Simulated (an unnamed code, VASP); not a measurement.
**One calculation of SiO2, two programs**

The input INCAR:

```
ALGO = Normal ; EDIFF = 1E-7
ENCUT = 520 ; GGA = CA
ISIF = 2 ; ISMEAR = 0
LASPH = T ; LCHARG = F
LREAL = F ; LWAVE = F
NBANDS = 25 ; NELM = 100
PREC = Accurate ; SIGMA = 0.05
```

Contents of KPOINTS:

```
k-points
0
Gamma
  6 6 10
```

POSCAR

```
SiO2
1.0
    4.2113483028      0.0000000000      0.0000000000
    0.0000000000      4.2113483028      0.0000000000
    0.0000000000      0.0000000000      2.5078579143
Si O
2 4
Direct
    0.5000000000      0.5000000000      0.5000000000
    0.0000000000      0.0000000000      0.0000000000
    0.6944252994      0.6944252994      0.0000000000
    0.1944252994      0.8055747006      0.5000000000
    0.3055747006      0.3055747006      0.0000000000
    0.8055747006      0.1944252994      0.5000000000
```

Input for the unnamed code:

```yaml
crystal:
  lattice:
    - [4.2113483028, 0.0, 0.0]
    - [0.0, 4.2113483028, 0.0]
    - [0.0, 0.0, 2.5078579143]
  atoms:
    - { symbol: Si, position: [0.5, 0.5, 0.5] }
    - { symbol: Si, position: [0.0, 0.0, 0.0] }
    - { symbol: O, position: [0.6944252994, 0.6944252994, 0.0] }
    - { symbol: O, position: [0.1944252994, 0.8055747006, 0.5] }
    - { symbol: O, position: [0.3055747006, 0.3055747006, 0.0] }
    - { symbol: O, position: [0.8055747006, 0.1944252994, 0.5] }
basis:
  ecutwfc: 520.0
kpoints:
  mp_grid: { grid: [6, 6, 10] }
hamiltonian:
  xc: lda
  pseudopotentials: { kind: paw, paw: { folder: soft_1 } }
scf:
  occupations: { method: gaussian, width: 0.05 }
output:
  forces: true
  stress: true
  eigenvalues: true
```

Alike in both runs: task single point; functional LDA; k mesh 6 × 6 × 10; occupations gaussian, width 0.05 eV; no spin polarisation.

|  | VASP | unnamed code |
| --- | --- | --- |
| version | VASP 6.6.1 | unnamed code |
| potentials or method | VASP PAW LDA potentials, release 64 (Si, O), cutoff 520 eV | scalar-relativistic, plane waves, PAW |
| valence electrons in the cell | 32 | 32 |

```tsv
	VASP	unnamed code	unnamed code less VASP
gap on the k mesh at the Fermi level (eV)	6.58	6.58	+0.005
least direct gap on the mesh (eV)	6.58	6.58	+0.005
pressure (GPa)	17.8	16.5	-1.31
traceless stress, the component that is largest in VASP (GPa)	30.17	29.14	-1.034
rms of the force components (eV/Å)	0.020	0.053	+0.0334
```

LDA's correlation is that of Perdew and Zunger in VASP and of Perdew and Wang (1992) in the unnamed code. Atom by atom the forces differ by 0.033 eV/Å (rms over components).

Cost of the runs:

- unnamed code: 4.2 s of wall time on 2 threads of an Arm Neoverse N1, started by `dft run input.yaml --threads 2 --pin off --max-ram 4096MiB --backend cpu --events-out ev --progress --plain --runs-dir out`.

Each run was timed once on a shared host, so it is rough. A time includes anything else that the run computed. The unnamed code was a development build. These times show the scale of the cost.
